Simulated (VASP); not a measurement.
InAs:

```xyz
2
Lattice="-0.0153 3.0546 3.0546 3.0546 -0.0153 3.0546 3.0393 3.0393 0.0000" Properties=species:S:1:pos:R:3 pbc="T T T"
In    0.0000    0.0000   -0.0051
As    1.5197    1.5197    1.5324
```

This cell differs from its parent crystal: shear xy strain -1.0%.

Base run:

* Program: VASP 6.6.1
* Functional: PBE
* Potentials or basis: VASP PAW PBE potentials, release 64 (In_d, As)
* Cutoff: 520 eV
* k mesh: 8 × 8 × 8
* Occupations: fermi-dirac, width 0.02 eV
* Spin: no spin polarisation

Its results: band gap on the k mesh 0.03 eV, direct; pressure 2.1 GPa.

Question: The run is repeated on the same cell with these changes: functional from PBE to r2SCAN; further incar settings from ALGO = Normal; EDIFF = 1e-06; NBANDS = 16 to ALGO = Normal; EDIFF = 1e-07; NBANDS = 16. What comes out?

Answer: Band gap on the k mesh 0.05 eV, direct; pressure 0.0 GPa.

Caveats: spin-orbit coupling is left out, which moves the levels of the heavy elements; the PAW data sets were made with another functional, which shifts forces and pressure a little (some runs).

Wall times with 2 atoms in the input: PBE single point, 86 s; r2SCAN single point, 8.1 min. They ran on one MPI rank of AMD EPYC 7R43 (Zen 3). Launch command: `mpirun -np 1 vasp_std > vasp.out`. This isn't a like-for-like benchmark. The hosts were shared, so the times are rough.
